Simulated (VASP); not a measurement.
# NaHF2 (R-3m) in VASP: notebook, part 2 of 2

VASP 6.6.1.

## (3) Vibrations by perturbation theory, PBEsol

This run uses another cell than the first one, of 11.99 Å³/atom.

Input file INCAR:

```
PREC = Accurate
ENCUT = 520
EDIFF = 1E-8
ISMEAR = 0
SIGMA = 0.01
LREAL = F
LASPH = T
NELM = 100
ALGO = Normal
ISIF = 2
LWAVE = F
LCHARG = F
GGA = PS
IBRION = 8
NSW = 1
```

Input file KPOINTS:

```
Automatic mesh
0
Gamma
  8 8 8
```

Input file POSCAR:

```
NaHF2
1.0
    1.7390571668      1.0040451234      4.5773263166
   -1.7390571668      1.0040451234      4.5773263166
    0.0000000000     -2.0080902468      4.5773263166
Na H F
1 1 2
Direct
    0.0000000000      0.0000000000      0.0000000000
    0.5000000000      0.5000000000      0.5000000000
    0.4168330942      0.4168330942      0.4168330942
    0.5831669058      0.5831669058      0.5831669058
```

Potentials or basis: VASP PAW PBE potentials, release 64 (Na_pv, H, F).

Run with:

```console
> cat potpaw_PBE.64/Na_pv/POTCAR potpaw_PBE.64/H/POTCAR potpaw_PBE.64/F/POTCAR > POTCAR
> mpirun -np 1 vasp_std > vasp.out
```

OUTCAR:

```text
PREC = Accurate
   ENCUT = 520
   EDIFF = 1E-8
   ISMEAR = 0
   LREAL = F
   LASPH = T
   NELM = 100
   ISIF = 2
   GGA = PS
   IBRION = 8
   NSW = 1

 ion  position               nearest neighbor table
   1  0.000  0.000  0.000-   4 2.31   4 2.31   3 2.31   3 2.31   4 2.31   3 2.31
   2  0.500  0.500  0.500-   3 1.14   4 1.14
   3  0.417  0.417  0.417-   2 1.14   1 2.31   1 2.31   1 2.31
   4  0.583  0.583  0.583-   2 1.14   1 2.31   1 2.31   1 2.31

  LATTYP: Found a trigonal (rhomboedric) cell.
 ALAT       =     4.9984340196
 COS(alpha) =     0.7579027896

  Lattice vectors:

 A1 = (   1.7390571668,   1.0040451234,   4.5773263166)
 A2 = (  -1.7390571668,   1.0040451234,   4.5773263166)
 A3 = (   0.0000000000,  -2.0080902468,   4.5773263166)

Analysis of symmetry for initial positions (statically):
=====================================================================
 Subroutine PRICEL returns:
 Original cell was already a primitive cell.

 Routine SETGRP: Setting up the symmetry group for a
 trigonal (rhombohedral) supercell.

 Subroutine GETGRP returns: Found 12 space group operations
 (whereof 12 operations were pure point group operations)
 out of a pool of 12 trial point group operations.

The static configuration has the point symmetry D_3d.

Analysis of symmetry for dynamics (positions and initial velocities):
=====================================================================
 Subroutine PRICEL returns:
 Original cell was already a primitive cell.

 Routine SETGRP: Setting up the symmetry group for a
 trigonal (rhombohedral) supercell.

 Subroutine GETGRP returns: Found 12 space group operations
 (whereof 12 operations were pure point group operations)
 out of a pool of 12 trial point group operations.

The dynamic configuration has the point symmetry D_3d.

 Subroutine INISYM returns: Found 12 space group operations
 (whereof 12 operations are pure point group operations),
 and found     1 'primitive' translations

----------------------------------------------------------------------------------------

                                     Primitive cell

  volume of cell :      47.9546

  direct lattice vectors                    reciprocal lattice vectors
     1.739057167  1.004045123  4.577326317     0.287512113  0.165995196  0.072822716
    -1.739057167  1.004045123  4.577326317    -0.287512113  0.165995196  0.072822716
     0.000000000 -2.008090247  4.577326317     0.000000000 -0.331990391  0.072822716

[... 588 lines left out ...]

 VOLUME and BASIS-vectors are now :
 -----------------------------------------------------------------------------
  energy-cutoff  :      520.00
  volume of cell :       47.95
      direct lattice vectors                 reciprocal lattice vectors
     1.739057167  1.004045123  4.577326317     0.287512113  0.165995196  0.072822716
    -1.739057167  1.004045123  4.577326317    -0.287512113  0.165995196  0.072822716
     0.000000000 -2.008090247  4.577326317     0.000000000 -0.331990391  0.072822716

 POSITION                                       TOTAL-FORCE (eV/Angst)
 -----------------------------------------------------------------------------------
      0.00000      0.00000      0.00000         0.000000     -0.000000      0.000000
      0.00000      0.00000      6.86599         0.000000     -0.000000     -0.000000
      0.00000      0.00000      5.72394         0.000000      0.000000     -0.063293
      0.00000      0.00000      8.00804         0.000000     -0.000000      0.063293
 -----------------------------------------------------------------------------------
    total drift:                                0.000000      0.000000      0.000000

  FREE ENERGIE OF THE ION-ELECTRON SYSTEM (eV)
  ---------------------------------------------------
  free  energy   TOTEN  =       -17.7029156797 eV

  energy  without entropy=      -17.7029156797  energy(sigma->0) =      -17.70291568

[... ionic steps 2 to 9 ...]

--------------------------------------- Ionic step       10  -------------------------------------------

------------------------ aborting loop because EDIFF is reached ----------------------------------------

[... ionic steps 11 to 11 ...]

--------------------------------------- Ionic step       12  -------------------------------------------

 Free energy of the ion-electron system (eV)
  ---------------------------------------------------
  ---------------------------------------------------
  free energy    TOTEN  =        -0.54131131 eV

  energy without entropy =       -0.54131131

------------------------ aborting loop because EDIFF is reached ----------------------------------------

 INTERNAL STRAIN TENSOR  FOR ION    3  DIRECTION 3   (eV/Angst):
 -----------------------------------------------------------------------------
    -2.15349  0.00000  0.00000
     0.00000 -2.15349 -0.00000
     0.00000  0.00000 27.86496

 INTERNAL STRAIN TENSOR FOR ION    4 for displacements in x,y,z  (eV/Angst):
          X           Y           Z          XY          YZ          ZX
  --------------------------------------------------------------------------------
  x    -0.00000     0.00000     0.00000    -0.85722    -0.00000     1.90438
  y    -0.85722     0.85722    -0.00000     0.00000     1.65324    -0.00000
  z     2.15349     2.15349   -27.86496     0.00000     0.00000    -0.00000

 SECOND DERIVATIVES (NOT SYMMETRIZED)
 ------------------------------------
               1X          1Y          1Z          2X          2Y          2Z          3X          3Y          3Z          4X          4Y          4Z
  1X    -2.655103    0.000000   -0.000000    0.137119    0.000000   -0.000000    1.258992    0.000000    0.000000    1.258992    0.000000    0.000000
  1Y     0.000000   -2.655103   -0.000000    0.000000    0.137119    0.000000    0.000000    1.258992    0.000000    0.000000    1.258992    0.000000
  1Z     0.000000   -0.000000   -3.040208    0.000000   -0.000000    2.680024    0.000000    0.000000    0.180092    0.000000    0.000000    0.180092
  2X     0.135901    0.000000   -0.000000   -4.849384    0.000000    0.000000    2.356741    0.000000    0.000000    2.356741    0.000000    0.000000
  2Y     0.000000    0.135901   -0.000000    0.000000   -4.849384    0.000000    0.000000    2.356741    0.000000    0.000000    2.356741    0.000000
  2Z     0.000000    0.000000    2.664963    0.000000    0.000000  -10.896178    0.000000    0.000000    4.115608    0.000000    0.000000    4.115608
  3X     1.261804    0.000000    0.000000    2.358458    0.000000   -0.000000   -2.604646    0.000000   -0.000000   -1.015616    0.000000    0.000000
  3Y     0.000000    1.261804    0.000000    0.000000    2.358458    0.000000    0.000000   -2.604646    0.000000    0.000000   -1.015616    0.000000
  3Z     0.000000    0.000000    0.165366    0.000000    0.000000    4.112118    0.000000    0.000000  -17.057279    0.000000    0.000000   12.779795
  4X     1.261804    0.000000    0.000000    2.358458    0.000000   -0.000000   -1.015616    0.000000    0.000000   -2.604646    0.000000   -0.000000
  4Y     0.000000    1.261804    0.000000    0.000000    2.358458    0.000000    0.000000   -1.015616    0.000000    0.000000   -2.604646    0.000000
  4Z     0.000000    0.000000    0.165366    0.000000    0.000000    4.112118    0.000000    0.000000   12.779795    0.000000    0.000000  -17.057279

 Eigenvectors and eigenvalues of the dynamical matrix
 ----------------------------------------------------

   1 f  =   52.057711 THz   327.088245 2PiTHz 1736.458330 cm-1   215.293297 meV
             X         Y         Z           dx          dy          dz
      0.000000  0.000000  0.000000     0.000000   -0.000000   -0.050300
      0.000000  0.000000  6.865989     0.000000   -0.000000    0.991286
      0.000000  0.000000  5.723943    -0.000000    0.000000   -0.086088
      0.000000  0.000000  8.008036    -0.000000    0.000000   -0.086088
[... 71 lines left out ...]
  12 f/i=    0.027543 THz     0.173061 2PiTHz    0.918751 cm-1     0.113911 meV
             X         Y         Z           dx          dy          dz
      0.000000  0.000000  0.000000     0.000000    0.000000   -0.605580
      0.000000  0.000000  6.865989     0.000000    0.000000   -0.127208
      0.000000  0.000000  5.723943     0.000000    0.000000   -0.555469
      0.000000  0.000000  8.008036     0.000000    0.000000   -0.555469

--------------------------------------------------------------------------------------------------------

 ELASTIC MODULI CONTR FROM IONIC RELAXATION (kBar)
 Direction    XX          YY          ZZ          XY          YZ          ZX
 --------------------------------------------------------------------------------
 XX         -41.2861     20.5144    134.3866     -0.0000     59.5945      0.0000
 YY          20.5144    -41.2861    134.3866      0.0000    -59.5945     -0.0000
 ZZ         134.3866    134.3866  -1738.8860     -0.0000     -0.0000      0.0000
 XY          -0.0000      0.0000     -0.0000    -30.9003      0.0000     68.6473
 YZ          59.5945    -59.5945     -0.0000      0.0000   -114.9343     -0.0000
 ZX           0.0000     -0.0000      0.0000     68.6473     -0.0000   -152.5053
 --------------------------------------------------------------------------------
```

It took 18 min on 1 thread of Intel Xeon Platinum 8259CL at 2.50GHz (Skylake/Cascade Lake), shared host; peak memory 0.6 GiB.

Results:

```
Highest phonon frequency at Γ, LO-TO splitting left out : 1736 cm⁻¹
```

Phonon frequencies in cm⁻¹ (negative: imaginary):
```csv
q point,frequencies
"(0.000, 0.000, 0.000)",-1 0 0 151 151 212 223 223 654 1163 1163 1736
```

Caveat: the PAW data sets were made with another functional, which shifts forces and pressure a little.

## (4) Vibrations by perturbation theory, PBEsol

This run uses another cell than the first one, of 11.99 Å³/atom.

Input file INCAR:

```
ALGO = Normal
EDIFF = 1E-8
ENCUT = 520
GGA = PS
IBRION = 8
ISIF = 2
ISMEAR = 0
LASPH = True
LCHARG = False
LEPSILON = True
LREAL = False
LWAVE = False
NELM = 60
NSW = 1
PREC = Accurate
SIGMA = 0.01
```

Input file KPOINTS:

```
k-points
0
Gamma
  8 8 8
```

POSCAR is that of step 3.

Potentials or basis: VASP PAW PBE potentials, release 64 (Na_pv, H, F).

Run with:

```console
> cat potpaw_PBE.64/Na_pv/POTCAR potpaw_PBE.64/H/POTCAR potpaw_PBE.64/F/POTCAR > POTCAR
> mpirun -np 1 vasp_std > vasp.out
```

OUTCAR:

```text
EDIFF = 1E-8
   ENCUT = 520
   GGA = PS
   IBRION = 8
   ISIF = 2
   ISMEAR = 0
   LASPH = True
   LEPSILON = True
   LREAL = False
   NELM = 60
   NSW = 1
   PREC = Accurate

 ion  position               nearest neighbor table
   1  0.000  0.000  0.000-   4 2.31   4 2.31   3 2.31   3 2.31   4 2.31   3 2.31
   2  0.500  0.500  0.500-   3 1.14   4 1.14
   3  0.417  0.417  0.417-   2 1.14   1 2.31   1 2.31   1 2.31
   4  0.583  0.583  0.583-   2 1.14   1 2.31   1 2.31   1 2.31

  LATTYP: Found a trigonal (rhomboedric) cell.
 ALAT       =     4.9984340196
 COS(alpha) =     0.7579027896

  Lattice vectors:

 A1 = (   1.7390571668,   1.0040451234,   4.5773263166)
 A2 = (  -1.7390571668,   1.0040451234,   4.5773263166)
 A3 = (   0.0000000000,  -2.0080902468,   4.5773263166)

Analysis of symmetry for initial positions (statically):
=====================================================================
[... 765 lines left out ...]
  4Y     0.000000    1.261807    0.000000    0.000000    2.358457    0.000000    0.000000   -1.015617   -0.000000    0.000000   -2.604646   -0.000000
  4Z     0.000000    0.000000    0.165363    0.000000    0.000000    4.112120    0.000000   -0.000000   12.779796    0.000000    0.000000  -17.057279

 Eigenvectors and eigenvalues of the dynamical matrix
 ----------------------------------------------------

   1 f  =   52.057715 THz   327.088271 2PiTHz 1736.458463 cm-1   215.293314 meV
             X         Y         Z           dx          dy          dz
      0.000000  0.000000  0.000000    -0.000000    0.000000   -0.050300
      0.000000  0.000000  6.865989    -0.000000    0.000000    0.991286
      0.000000  0.000000  5.723943     0.000000   -0.000000   -0.086088
      0.000000  0.000000  8.008036     0.000000   -0.000000   -0.086088
[... 71 lines left out ...]
  12 f/i=    0.027549 THz     0.173095 2PiTHz    0.918933 cm-1     0.113933 meV
             X         Y         Z           dx          dy          dz
      0.000000  0.000000  0.000000     0.000000   -0.000000    0.605580
      0.000000  0.000000  6.865989     0.000000   -0.000000    0.127208
      0.000000  0.000000  5.723943     0.000000   -0.000000    0.555469
      0.000000  0.000000  8.008036     0.000000   -0.000000    0.555469

--------------------------------------------------------------------------------------------------------

 MACROSCOPIC STATIC DIELECTRIC TENSOR IONIC CONTRIBUTION
 ------------------------------------------------------
           1.644892    -0.000000     0.000000
          -0.000000     1.644892    -0.000000
           0.000000    -0.000000     4.962847
 ------------------------------------------------------

 ELASTIC MODULI CONTR FROM IONIC RELAXATION (kBar)
 Direction    XX          YY          ZZ          XY          YZ          ZX
 --------------------------------------------------------------------------------
 XX         -41.2849     20.5132    134.3866     -0.0000     59.5936      0.0000
 YY          20.5132    -41.2849    134.3866      0.0000    -59.5936     -0.0000
 ZZ         134.3866    134.3866  -1738.8884      0.0000     -0.0000     -0.0000
 XY          -0.0000      0.0000      0.0000    -30.8991      0.0000     68.6452
 YZ          59.5936    -59.5936     -0.0000      0.0000   -114.9354     -0.0000
 ZX           0.0000     -0.0000     -0.0000     68.6452     -0.0000   -152.5016
 --------------------------------------------------------------------------------

 PIEZOELECTRIC TENSOR IONIC CONTR  for field in x, y, z        (C/m^2)
          XX          YY          ZZ          XY          YZ          ZX
  --------------------------------------------------------------------------------
  x     0.00000    -0.00000    -0.00000     0.00000    -0.00000    -0.00000
  y    -0.00000     0.00000    -0.00000     0.00000     0.00000    -0.00000
  z    -0.00000     0.00000     0.00000     0.00000     0.00000    -0.00000
```

Wall time 28 min (1 thread of Intel Xeon Platinum 8259CL at 2.50GHz (Skylake/Cascade Lake), shared host); peak memory 0.66 GiB.

What came out:

| Item | Value |
| --- | --- |
| Electronic dielectric tensor (diagonal) | 1.66, 1.66, 1.85 |
| Born charges (mean of the diagonal) | Na +1.03; H +0.88; F -0.96 e |
| Highest phonon frequency at Γ, LO-TO splitting left out | 1736 cm⁻¹ |

Phonon frequencies in cm⁻¹ (negative: imaginary):
```csv
q point,frequencies
"(0.000, 0.000, 0.000)",-1 0 0 151 151 212 223 223 654 1163 1163 1736
```

Electronic dielectric tensor:
```
1.66 0.00 0.00
0.00 1.66 0.00
0.00 0.00 1.85
```

Born effective charge tensors (e):
atom 1, Na
```
1.04 0.00 0.00
0.00 1.04 0.00
0.00 0.00 1.03
```
atom 2, H
```
0.34 0.00 0.00
0.00 0.34 0.00
0.00 0.00 1.96
```
atom 3, F
```
-0.69  0.00  0.00
 0.00 -0.69  0.00
 0.00  0.00 -1.50
```
atom 4, F
```
-0.69  0.00  0.00
 0.00 -0.69  0.00
 0.00  0.00 -1.50
```

Caveat: the PAW data sets were made with another functional, which shifts forces and pressure a little.
